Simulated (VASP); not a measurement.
# VN2 (I4/mcm) in VASP: a series of runs

VN2 is run at these levels: PBEsol; tasks: single point.

All numbers are computed with VASP 6.6.1; they aren't measurements. Logs are shortened: lines on timing, memory, paths and dates and some standing lists are left out, and cuts for length are marked.

### 1 The cell of the first run

Symmetry: I4/mcm, No. 140, tetragonal system. The conventional cell has a = 4.095 Å, b = 4.095 Å, c = 4.679 Å, α = 90.00°, β = 90.00°, γ = 90.00°. Within 2.7 Å of V (site symmetry 422) lie 8 N at 2.01 Å and 2 V at 2.34 Å. N (site symmetry m2m) has 1 N at 1.35 Å within 1.8 Å.

### 2 Single point, PBEsol (volume scaled by 0.88, then relaxed in part)

INCAR

```
PREC = Accurate
ENCUT = 520
EDIFF = 1E-7
ISMEAR = 0
SIGMA = 0.1
LREAL = F
LASPH = T
NELM = 80
ALGO = Normal
ISIF = 2
LWAVE = F
LCHARG = F
GGA = PS
NBANDS = 32
```

KPOINTS

```
Automatic mesh
0
Gamma
  12 12 12
```

POSCAR

```
VN2
1.0
   -2.0472829226      2.0472829226      2.3394780820
    2.0472829226     -2.0472829226      2.3394780820
    2.0472829226      2.0472829226     -2.3394780820
V N
2 4
Direct
    0.2500000000      0.2500000000      0.0000000000
    0.7500000000      0.7500000000      0.0000000000
    0.1167094143      0.6167094143      0.7334188286
    0.6167094143      0.8832905857      0.5000000000
    0.8832905857      0.3832905857      0.2665811714
    0.3832905857      0.1167094143      0.5000000000
```

Potentials or basis: VASP PAW PBE potentials, release 64 (V_sv, N).

The run is started by

```sh
$ cat potpaw_PBE.64/V_sv/POTCAR potpaw_PBE.64/N/POTCAR > POTCAR
$ mpirun -np 1 vasp_std > vasp.out
```

OUTCAR:

```text
PREC = Accurate
   ENCUT = 520
   EDIFF = 1E-7
   ISMEAR = 0
   LREAL = F
   LASPH = T
   NELM = 80
   ISIF = 2
   GGA = PS

 ion  position               nearest neighbor table
   1  0.250  0.250  0.000-   3 2.01   5 2.01   4 2.01   6 2.01   6 2.01   4 2.01   3 2.01   5 2.01
                             2 2.34   2 2.34   2 2.90   2 2.90   2 2.90   2 2.90
   2  0.750  0.750  0.000-   3 2.01   5 2.01   4 2.01   6 2.01   4 2.01   6 2.01   5 2.01   3 2.01
                             1 2.34   1 2.34   1 2.90   1 2.90   1 2.90   1 2.90
   3  0.117  0.617  0.733-   5 1.35   2 2.01   1 2.01   1 2.01   2 2.01
   4  0.617  0.883  0.500-   6 1.35   2 2.01   1 2.01   2 2.01   1 2.01
   5  0.883  0.383  0.267-   3 1.35   2 2.01   1 2.01   2 2.01   1 2.01
   6  0.383  0.117  0.500-   4 1.35   1 2.01   2 2.01   1 2.01   2 2.01

  LATTYP: Found a body centered tetragonal cell.
 ALAT       =     4.0945658452
 C/A-ratio  =     1.1427233902

  Lattice vectors:

 A1 = (  -2.0472829226,   2.0472829226,   2.3394780820)
 A2 = (   2.0472829226,  -2.0472829226,   2.3394780820)
 A3 = (   2.0472829226,   2.0472829226,  -2.3394780820)

Analysis of symmetry for initial positions (statically):
=====================================================================
 Subroutine PRICEL returns:
 Original cell was already a primitive cell.

 Routine SETGRP: Setting up the symmetry group for a
 body centered tetragonal supercell.

 Subroutine GETGRP returns: Found 16 space group operations
 (whereof  8 operations were pure point group operations)
 out of a pool of 16 trial point group operations.

The static configuration has the point symmetry C_4h.
 The point group associated with its full space group is D_4h.

Analysis of symmetry for dynamics (positions and initial velocities):
=====================================================================
 Subroutine PRICEL returns:
 Original cell was already a primitive cell.

 Routine SETGRP: Setting up the symmetry group for a
 body centered tetragonal supercell.

 Subroutine GETGRP returns: Found 16 space group operations
 (whereof  8 operations were pure point group operations)
 out of a pool of 16 trial point group operations.

The dynamic configuration has the point symmetry C_4h.
 The point group associated with its full space group is D_4h.

 Subroutine INISYM returns: Found 16 space group operations
 (whereof  8 operations are pure point group operations),
 and found     1 'primitive' translations

----------------------------------------------------------------------------------------

                                     Primitive cell

  volume of cell :      39.2224

  direct lattice vectors                    reciprocal lattice vectors
    -2.047282923  2.047282923  2.339478082     0.000000000  0.244226137  0.213722883
     2.047282923 -2.047282923  2.339478082     0.244226137  0.000000000  0.213722883
     2.047282923  2.047282923 -2.339478082     0.244226137  0.244226137  0.000000000

  length of vectors
     3.722350390  3.722350390  3.722350390     0.324536403  0.324536403  0.345387916

  position of ions in fractional coordinates (direct lattice)
     0.250000000  0.250000000  0.000000000
     0.750000000  0.750000000  0.000000000
     0.116709414  0.616709414  0.733418829
     0.616709414  0.883290586  0.500000000
     0.883290586  0.383290586  0.266581171
     0.383290586  0.116709414  0.500000000

  ion indices of the primitive-cell ions
   primitive index   ion index
                 1           1
                 2           2
                 3           3
                 4           4
                 5           5
                 6           6

----------------------------------------------------------------------------------------

 KPOINTS: Automatic mesh

Automatic generation of k-mesh.
 Grid dimensions read from file:
 generate k-points for:   12   12   12

 Generating k-lattice:

  Cartesian coordinates                     Fractional coordinates (reciprocal lattice)
     0.000000000  0.020352178  0.017810240     0.083333333  0.000000000  0.000000000
     0.020352178  0.000000000  0.017810240     0.000000000  0.083333333  0.000000000
     0.020352178  0.020352178  0.000000000     0.000000000  0.000000000  0.083333333

  Length of vectors
     0.027044700  0.027044700  0.028782326

  Shift w.r.t. Gamma in fractional coordinates (k-lattice)
     0.000000000  0.000000000  0.000000000

 Subroutine IBZKPT returns following result:
 ===========================================

 Found    163 irreducible k-points:

 Following reciprocal coordinates:
            Coordinates               Weight
  0.000000  0.000000  0.000000      1.000000
  0.083333 -0.000000  0.000000      8.000000
  0.166667 -0.000000  0.000000      8.000000
  0.250000 -0.000000  0.000000      8.000000
  0.333333 -0.000000  0.000000      8.000000
  0.416667  0.000000 -0.000000      8.000000
[... 16 lines left out ...]
  0.500000  0.166667  0.000000     16.000000
 -0.416667  0.166667  0.000000     16.000000
 [... further k-points ...]
   k-points           NKPTS =    163   k-points in BZ     NKDIM =    163   number of bands    NBANDS=     32
   number of dos      NEDOS =    301   number of ions     NIONS =      6
   total plane-waves  NPLWV =  21952
   dimension x,y,z NGX =    28 NGY =   28 NGZ =   28
   dimension x,y,z NGXF=    56 NGYF=   56 NGZF=   56
   ions per type =               2   4
   NGX,Y,Z   is equivalent  to a cutoff of  12.51, 12.51, 12.51 a.u.
   NGXF,Y,Z  is equivalent  to a cutoff of  25.01, 25.01, 25.01 a.u.
 SYSTEM =  unknown system
   PREC   = accura    normal or accurate (medium, high low for compatibility)
   ISTART =      0    job   : 0-new  1-cont  2-samecut
   ICHARG =      2    charge: 1-file 2-atom 10-const
   ISPIN  =      1    spin polarized calculation?
   LNONCOLLINEAR =      F non collinear calculations
   LSORBIT =      F    spin-orbit coupling
   LASPH  =      T    aspherical Exc in radial PAW
   ENCUT  =  520.0 eV  38.22 Ry    6.18 a.u.   6.92  6.92  6.92*2*pi/ulx,y,z
   NELM   =     80;   NELMIN=  2; NELMDL= -5     # of ELM steps
   EDIFF  = 0.1E-06   stopping-criterion for ELM
   LREAL  =      F    real-space projection
   EDIFFG = 0.1E-05   stopping-criterion for IOM
   NSW    =      0    number of steps for IOM
   IBRION =     -1    ionic relax: 0-MD 1-quasi-New 2-CG
   NFREE  =      0    steps in history (QN), initial steepest desc. (CG)
   ISIF   =      2    stress and relaxation
   ISYM   =      2    0-nonsym 1-usesym 2-fastsym
   POTIM  = 0.5000    time-step for ionic-motion
   TEBEG  =    0.0;   TEEND  =   0.0 temperature during run
   PSTRESS=    0.0 pullay stress
   NELECT =      46.0000    total number of electrons
   NUPDOWN=      -1.0000    fix difference up-down
   EMIN   =  10.00;   EMAX   =-10.00  energy-range for DOS
   EFERMI =   0.00;   METHOD = LEGACY
   ISMEAR =     0;   SIGMA  =   0.10  broadening in eV -4-tet -1-fermi 0-gaus
   EFERMI_NEDOS =   21; number of points for ismear=-14 and -15
   IALGO  =     38    algorithm
   IMIX   =      4    mixing-type and parameters
     AMIX     =   0.40;   BMIX     =  1.00
     AMIX_MAG =   1.60;   BMIX_MAG =  1.00
  volume/ion in A,a.u.               =       6.54        44.11
  Fermi-wavevector in a.u.,A,eV,Ry     =   1.726431  3.262481 40.553032  2.980564
  Thomas-Fermi vector in A             =   2.801744
   LORBIT       =      0    0 simple, 1 ext, 2 COOP (PROOUT), +10 PAW based schemes
   GGA     = PS    functional components
   LHFCALC =     F    Hartree Fock is set to
   AEXX    =    0.0000 exact exchange contribution
   IVDW    =     0    specifies the selected vdW correction
   LEPSILON=     F    determine dielectric tensor
   LRPA    =     F    only Hartree local field effects (RPA)
 non-spin polarized calculation
 Gauss-broadening in eV      SIGMA  =   0.10
  energy-cutoff  :      520.00
  volume of cell :       39.22
 maximum number of plane-waves:      1082
   NGX = 13   NGY = 13   NGZ = 13

 number of electron      46.0000014 magnetization

 Free energy of the ion-electron system (eV)
  ---------------------------------------------------
  ext. energy  EPLUGINS =         0.00000000
  ---------------------------------------------------
  free energy    TOTEN  =       -56.07828208 eV

  energy without entropy =      -56.06990301  energy(sigma->0) =      -56.07409255

 E-fermi :  14.1363     XC(G=0): -14.8499

 val. band max:       14.1322989514   @ k =  -0.3333  -0.3333   0.2500
 cond. band min:      14.1492995324   @ k =  -0.4167   0.5000   0.3333
 fundamental gap:      0.0170005810
 Fermi energy:        14.1363469889

 k-point     1 :       0.0000    0.0000    0.0000
  band No.  band energies     occupation
      1     -51.3384      2.00000
      2     -51.0068      2.00000
      3     -25.8886      2.00000
      4     -25.3047      2.00000
      5     -25.3047      2.00000
      6     -25.3031      2.00000
[... 24 lines left out ...]
     31      17.1075      0.00000
     32      19.5428      0.00000

 k-point     2 :       0.0833   -0.0000    0.0000
  band No.  band energies     occupation
      1     -51.3327      2.00000
      2     -51.0124      2.00000
      3     -25.8660      2.00000
      4     -25.3067      2.00000
      5     -25.3064      2.00000
      6     -25.3057      2.00000
[... 24 lines left out ...]
     31      17.2651      0.00000
     32      19.4109      0.00000

 k-point     3 :       0.1667   -0.0000    0.0000
  band No.  band energies     occupation
      1     -51.3160      2.00000
      2     -51.0288      2.00000
      3     -25.7994      2.00000
      4     -25.3143      2.00000
      5     -25.3123      2.00000
      6     -25.3096      2.00000
[... 24 lines left out ...]
     31      17.5500      0.00000
     32      19.0344      0.00000

 k-point     4 :       0.2500   -0.0000    0.0000
  band No.  band energies     occupation
      1     -51.2894      2.00000
      2     -51.0549      2.00000
      3     -25.6921      2.00000
      4     -25.3251      2.00000
      5     -25.3201      2.00000
      6     -25.3145      2.00000
[... 654 lines left out ...]
     31      17.6104      0.00000
     32      18.5718      0.00000

 k-point    23 :       0.5000    0.1667    0.0000
  band No.  band energies     occupation
      1     -51.2392      2.00000
      2     -51.1030      2.00000
      3     -25.5827      2.00000
      4     -25.4990      2.00000
      5     -25.3470      2.00000
      6     -25.3048      2.00000
[... 24 lines left out ...]
     31      17.6021      0.00000
     32      18.6884      0.00000

 k-point    24 :      -0.4167    0.1667    0.0000
  band No.  band energies     occupation
      1     -51.2740      2.00000
      2     -51.0681      2.00000
      3     -25.7252      2.00000
      4     -25.4935      2.00000
      5     -25.3399      2.00000
      6     -25.2992      2.00000
[... 24 lines left out ...]
     31      17.7883      0.00000
     32      18.6933      0.00000

 [... further k-points ...]
[... 5 lines left out ...]
  --------------------------------------------------------------------------------------
  -------------------------------------------------------------------------------------
  Total       14.6985262     14.6985262     14.5998132      0.0000000      0.0000000      0.0000000
  in kB      600.4124266    600.4124266    596.3801539      0.0000000      0.0000000      0.0000000
  external PRESSURE =     599.0683357 kB  Pullay stress =       0.0000000 kB

 VOLUME and BASIS-vectors are now :
 -----------------------------------------------------------------------------
  energy-cutoff  :      520.00
  volume of cell :       39.22
      direct lattice vectors                 reciprocal lattice vectors
    -2.047282923  2.047282923  2.339478082     0.000000000  0.244226137  0.213722883
     2.047282923 -2.047282923  2.339478082     0.244226137  0.000000000  0.213722883
     2.047282923  2.047282923 -2.339478082     0.244226137  0.244226137  0.000000000

 POSITION                                       TOTAL-FORCE (eV/Angst)
 -----------------------------------------------------------------------------------
      0.00000      0.00000      1.16974        -0.000000      0.000000      0.000000
      0.00000      0.00000      3.50922        -0.000000      0.000000      0.000000
      2.52516      0.47787     -0.00000         0.057919      0.057919     -0.000000
      1.56941      0.47787      2.33948        -0.057919      0.057919      0.000000
     -0.47787      1.56941      2.33948        -0.057919     -0.057919      0.000000
      0.47787      1.56941      0.00000         0.057919     -0.057919      0.000000
 -----------------------------------------------------------------------------------
    total drift:                               -0.000000      0.000000      0.000000

  FREE ENERGIE OF THE ION-ELECTRON SYSTEM (eV)
  ---------------------------------------------------
  free  energy   TOTEN  =       -56.0782820802 eV

  energy  without entropy=      -56.0699030105  energy(sigma->0) =      -56.07409255
```

Wall time 2.3 min (1 thread of Intel Xeon Platinum 8488C (Sapphire Rapids), shared host); peak memory 0.27 GiB.

Results:

```
Free energy            : -56.0783 eV
Pressure               : 59.9 GPa
Largest force          : 0.082 eV/Å
Band gap on the k mesh : zero (band 23 reaches 14.41 eV, above the bottom of band 24 at 13.90 eV)
```

Forces in eV/Å, atoms in the order of the input:
```
V    0.000  0.000  0.000
V    0.000  0.000  0.000
N    0.058  0.058  0.000
N   -0.058  0.058  0.000
N   -0.058 -0.058  0.000
N    0.058 -0.058  0.000
```

Levels at points of the mesh, in eV from the Fermi level:
```
           k point  band 21  band 22  band 23  band 24  band 25  band 26
(0.00, 0.00, 0.00)    -3.43    -3.22    -3.22     0.94     1.11     1.11
(0.50, 0.00, 0.00)    -3.99    -3.99     0.17     0.17     0.96     0.96
(0.50, 0.50, 0.00)    -3.54    -3.27    -1.74     0.07     1.01     1.38
(0.50, 0.50, 0.50)    -2.65    -0.53    -0.37    -0.04     0.00     0.04
```

Caveat: the PAW data sets were made with another functional, which shifts forces and pressure a little; the run has no spin polarisation.

### 3 Single point, PBEsol (volume scaled by 0.91, then relaxed in part)

INCAR

```
SYSTEM = VN2
PREC = Accurate
ENCUT = 520
EDIFF = 1E-7
ISMEAR = 0
SIGMA = 0.1
LREAL = .False.
LASPH = .True.
NELM = 60
ALGO = Normal
ISIF = 2
LWAVE = .False.
LCHARG = .False.
GGA = PS
NBANDS = 32
```

KPOINTS

```
regular mesh
0
Gamma
  12 12 12
  0 0 0
```

POSCAR

```
VN2
1.0
   -2.0690979585      2.0690979585      2.3684887383
    2.0690979585     -2.0690979585      2.3684887383
    2.0690979585      2.0690979585     -2.3684887383
V N
2 4
Direct
    0.2500000000      0.2500000000      0.0000000000
    0.7500000000      0.7500000000      0.0000000000
    0.1161626708      0.6161626708      0.7323253416
    0.6161626708      0.8838373292      0.5000000000
    0.8838373292      0.3838373292      0.2676746584
    0.3838373292      0.1161626708      0.5000000000
```

Potentials or basis: VASP PAW PBE potentials, release 64 (V_sv, N).

The run is started by

```sh
$ cat potpaw_PBE.64/V_sv/POTCAR potpaw_PBE.64/N/POTCAR > POTCAR
$ mpirun -np 1 vasp_std > vasp.out
```

Run time: 2.1 min. Hardware: 1 thread of Intel Xeon Platinum 8488C (Sapphire Rapids), shared host; peak memory 0.28 GiB.

It converged, with:

```
Free energy            : -56.5000 eV
Pressure               : 41.3 GPa
Largest force          : 0.084 eV/Å
Band gap on the k mesh : zero (band 23 reaches 13.79 eV, above the bottom of band 24 at 13.32 eV)
```

Forces on the atoms (eV/Å):
```
V    0.000  0.000  0.000
V    0.000  0.000  0.000
N    0.060  0.060  0.000
N   -0.060  0.060  0.000
N   -0.060 -0.060  0.000
N    0.060 -0.060  0.000
```

Stress tensor (GPa, compression positive):
```
41.36  0.00  0.00
 0.00 41.36  0.00
 0.00  0.00 41.05
```

Levels at points of the mesh, in eV from the Fermi level:
| k point | band 20 | band 21 | band 22 | band 23 | band 24 | band 25 | band 26 | band 27 |
| --- | --- | --- | --- | --- | --- | --- | --- | --- |
| (0.00, 0.00, 0.00) | -3.55 | -3.27 | -3.09 | -3.09 | 0.90 | 1.07 | 1.07 | 1.81 |
| (0.50, 0.00, 0.00) | -3.97 | -3.81 | -3.81 | 0.17 | 0.17 | 0.90 | 0.90 | 1.34 |
| (0.50, 0.50, 0.00) | -5.14 | -3.38 | -3.13 | -1.67 | 0.05 | 0.96 | 1.31 | 2.35 |
| (0.50, 0.50, 0.50) | -2.53 | -2.53 | -0.47 | -0.33 | -0.07 | 0.00 | 0.01 | 2.12 |

Caveat: the PAW data sets were made with another functional, which shifts forces and pressure a little; the run has no spin polarisation.
